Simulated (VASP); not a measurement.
Mg3Zr, 4 atoms in the cell. The typed cell holds 4 atoms: a = 4.872 Å, b = 4.881 Å, c = 4.876 Å, α = 60.10°, β = 60.15°, γ = 60.06°. 

```yaml
Program: VASP 6.6.1
Task: single point
Functional: LDA
Potentials_or_basis: VASP PAW LDA potentials, release 64 (Mg, Zr_sv)
Cutoff: 520 eV
k_mesh: 5 × 5 × 5
Occupations: gaussian, width 0.05 eV
Spin: no spin polarisation
Dipole_correction: no
Further_INCAR_settings: ALGO = Normal; EDIFF = 1e-07; NBANDS = 17
```

Potentials or basis: VASP PAW LDA potentials, release 64 (Mg, Zr_sv).

The run is started by

```bash
$ cat potpaw_LDA.64/Mg/POTCAR potpaw_LDA.64/Zr_sv/POTCAR > POTCAR
$ mpirun -np 1 vasp_std > vasp.out
```

Hardware: 1 thread of Intel Xeon 8259CL, on a shared host.

Question: How long does it take, and how much memory?

Answer: It took 2.1 min on 1 thread of Intel Xeon 8259CL, on a shared host, peak memory 0.23 GiB. Counts: scf iterations 13, k points 63.
